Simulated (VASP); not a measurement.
Input of a VASP 6.6.1 run:

The input POSCAR:

```
Ti
1.0
   -1.6145276289      1.6145276289      1.6952540104
    1.6145276289     -1.6145276289      1.6952540104
    1.6145276289      1.6145276289     -1.6952540104
Ti
1
Direct
    0.0000000000      0.0000000000      0.0000000000
```

File INCAR.step1:

```
SYSTEM = Ti
  ALGO = Normal
  EDIFF = 1E-4
  ENCUT = 520
  GGA = PE
  ISMEAR = 0
  LASPH = .TRUE.
  LCHARG = .FALSE.
  LREAL = .FALSE.
  LWAVE = .TRUE.
  NBANDS = 12
  NELM = 60
  PREC = Accurate
  SIGMA = 0.15
```

INCAR.step2

```
SYSTEM = Ti
  ALGO = Normal
  EDIFF = 1E-6
  ENCUT = 520
  ISIF = 2
  ISMEAR = 0
  ISTART = 1
  LASPH = .TRUE.
  LCHARG = .FALSE.
  LMIXTAU = .TRUE.
  LREAL = .FALSE.
  LWAVE = .FALSE.
  METAGGA = R2SCAN
  NBANDS = 12
  NELM = 60
  PREC = Accurate
  SIGMA = 0.15
```

File KPOINTS:

```
k-points
0
G
  22 22 22
  0 0 0
```

Potentials or basis: VASP PAW PBE potentials, release 64 (Ti_sv).

Launch:

```console
$ cat potpaw_PBE.64/Ti_sv/POTCAR > POTCAR
$ cp INCAR.step1 INCAR
$ mpirun -np 1 vasp_std > vasp.out
$ cp INCAR.step2 INCAR
$ mpirun -np 1 vasp_std > vasp.out
```

(1) Estimate the pressure.

(2) Predict the band gap on the k mesh.

Answers

(1) -2.5 GPa.

(2) zero (bands 6 and 7 overlap by 1.73 eV).

Caveat: the PAW data sets were made with another functional, which shifts forces and pressure a little.

Run time: the r2SCAN single point behind this took 9.2 min on one MPI rank of Intel Xeon Platinum 8259CL (Skylake/Cascade Lake). The host was shared with other jobs, which can slow a run.
